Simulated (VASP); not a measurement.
Crystal: Ga3BSb2.

```
CELL_PARAMETERS angstrom
3.38620 0.00000 0.00000
0.00000 3.38620 0.00000
0.00000 0.00000 10.12375
ATOMIC_POSITIONS crystal
Ga 0.50000 0.50000 0.18374
Ga 0.50000 0.50000 0.50000
Ga 0.50000 0.50000 0.81625
B 0.00000 0.00000 0.00000
Sb 0.00000 0.00000 0.33426
Sb 0.00000 0.00000 0.66574
```

The cell was generated, and may not be a known phase.

```yaml
Program: VASP 6.6.1
Task: relaxation of cell and atoms
Functional: PBE
Potentials_or_basis: VASP PAW PBE potentials, release 64 (Ga_d, B, Sb)
Cutoff: 600 eV
k_mesh: 6 × 6 × 2
Occupations: gaussian, width 0.1 eV
Spin: no spin polarisation
```

At the start: pressure 7.9 GPa; volume 19.35 Å³/atom.

How do energy, volume and symmetry change on relaxing?

Over 36 steps the energy falls by 353.5 meV/atom and the volume is 20.75 Å³/atom (+7.3 %); space group P4/mmm (No. 123, to 0.1 Å) before and after.

The path:
| step | energy change (eV) | largest force (eV/Å) | pressure (GPa) | volume (Å³) |
| --- | --- | --- | --- | --- |
| 1 | 0.0000 | 1.8745 | 7.93 | 116.08 |
| 2 | -0.5587 | 1.0403 | -1.71 | 132.90 |
| 3 | -0.5589 | 1.0331 | -1.78 | 133.10 |
| 4 | -0.7207 | 1.0594 | -1.64 | 130.85 |
| 5 | -1.1747 | 0.9629 | -0.90 | 124.17 |
| 6 | -0.5119 | 5.3459 | 8.38 | 111.23 |
| 7 | -1.2466 | 0.9820 | -0.38 | 122.19 |
| 8 | -1.4390 | 0.7117 | 1.73 | 116.66 |
| 9 | -1.4428 | 0.6563 | 1.18 | 117.66 |
| 10 | -1.4442 | 0.6769 | 1.39 | 117.26 |
| 11 | -1.5060 | 0.9967 | -0.40 | 120.44 |
| 12 | -1.5207 | 0.5814 | -0.02 | 119.50 |
| 13 | -1.6210 | 0.2598 | -0.85 | 121.05 |
| 14 | -1.6427 | 0.2496 | -0.89 | 121.42 |
| 15 | -1.6803 | 0.1909 | -0.98 | 122.07 |
| 16 | -1.6771 | 0.6042 | -0.29 | 123.12 |
| 17 | -1.8370 | 0.6765 | -0.49 | 122.89 |
| 18 | -1.8540 | 0.6777 | -0.36 | 122.64 |
| 19 | -1.8512 | 0.7219 | 0.25 | 121.92 |
| 20 | -2.0018 | 0.2820 | -0.37 | 123.36 |
| 21 | -2.0123 | 0.2022 | -0.33 | 123.76 |
| 22 | -2.0128 | 0.1874 | -0.31 | 123.85 |
| 23 | -2.0552 | 0.2287 | 0.65 | 122.34 |
| 24 | -1.8972 | 0.2160 | 5.37 | 117.28 |
| 25 | -2.0727 | 0.3202 | 1.09 | 121.63 |
| 26 | -2.0715 | 0.3281 | 2.80 | 119.52 |
| 27 | -2.0856 | 0.3656 | 1.72 | 120.77 |
| 28 | -2.0862 | 0.3622 | 2.03 | 120.38 |
| 29 | -2.0944 | 0.2816 | 1.95 | 120.73 |
| 30 | -2.0962 | 0.2240 | 1.91 | 120.96 |
| 31 | -2.1055 | 0.1898 | 1.47 | 121.72 |
| 32 | -2.1199 | 0.0955 | 0.22 | 124.04 |
| 33 | -2.1204 | 0.0759 | -0.04 | 124.57 |
| 34 | -2.1204 | 0.0733 | -0.10 | 124.64 |
| 35 | -2.1206 | 0.0620 | -0.04 | 124.61 |
| 36 | -2.1212 | 0.0386 | -0.05 | 124.52 |

Final structure:
```
Ga B Sb
1.0
     3.02410    0.00000    0.00000
     0.00000    3.02410    0.00000
     0.00000    0.00000   13.61622
Ga B Sb
3 1 2
Direct
  0.50000 0.50000 0.09779
  0.50000 0.50000 0.50000
  0.50000 0.50000 0.90221
  0.00000 0.00000 0.00000
  0.00000 0.00000 0.30001
  0.00000 0.00000 0.69999
```

Caveat: a cell axis changed by over 15 % at a fixed basis, so the end point is rough.

The PBE cell relaxation behind this (6 atoms in its input) took 25 min of wall time on one MPI rank of Intel Xeon Platinum 8488C (Sapphire Rapids). The command was `mpirun -np 1 vasp_std > vasp.out`. The host was shared with other jobs, which can slow a run.
